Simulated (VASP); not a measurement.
Wanted: the native input for a VASP 6.6.1 run.

```yaml
Task: single point
Functional: LDA
Potentials_or_basis: VASP PAW LDA potentials, release 64 (Al, Ga_d, N)
Cutoff: 520 eV
k_mesh: 6 × 6 × 6
Occupations: gaussian, width 0.05 eV
Spin: no spin polarisation
Dipole_correction: no
Further_INCAR_settings: ALGO = Normal; EDIFF = 1e-06; NBANDS = 41
```

The structure of AlGa3N4 lies in POSCAR:

```
AlGa3N4
1.0
    4.4716853600      0.0000000000      0.0000000000
    0.0000000000      4.4716853600      0.0000000000
    0.0000000000      0.0000000000      4.4716853600
Al Ga N
1 3 4
Direct
    0.0000000000      0.0000000000      0.0000000000
    0.5000000000      0.5000000000      0.0195675664
    0.5000000000      0.0000000000      0.5000000000
    0.0000000000      0.5000000000      0.5000000000
    0.7557144200      0.7557144200      0.2442855800
    0.7557144200      0.2442855800      0.7557144200
    0.2442855800      0.7557144200      0.7557144200
    0.2442855800      0.2442855800      0.2442855800
```

This cell differs from its parent crystal: atom 2 (Ga) moved +0.087 Å along Cartesian [0 0 1].

These files were run (other wordings do the same):

INCAR

```
PREC = Accurate ; ENCUT = 520
EDIFF = 1E-6 ; ISMEAR = 0
SIGMA = 0.05 ; LREAL = F
LASPH = T ; NELM = 100
ALGO = Normal ; ISIF = 2
LWAVE = F ; LCHARG = T
GGA = CA ; LELF = T
LVHAR = T ; NBANDS = 41
```

KPOINTS

```
regular mesh
0
Gamma
  6 6 6
```

Potentials or basis: VASP PAW LDA potentials, release 64 (Al, Ga_d, N).

The run is started by

```console
$ cat potpaw_LDA.64/Al/POTCAR potpaw_LDA.64/Ga_d/POTCAR potpaw_LDA.64/N/POTCAR > POTCAR
$ mpirun -np 1 vasp_std > vasp.out
```

Results of the run:

The pressure is -4.7 GPa. The largest force is 1.478 eV/Å and the band gap on the k mesh is 2.30 eV.

Caveat: the cell differs from its parent crystal (atom 2 (Ga) moved +0.087 Å along Cartesian [0 0 1]); the cell stands under tension; forces of over 1 eV/Å act on the atoms, so gaps and moduli don't describe the material at rest.

It took 3.6 min on 1 thread of Intel(R) Xeon(R) Platinum 8488C (Sapphire Rapids), with other jobs on the host, peak memory 0.27 GiB.
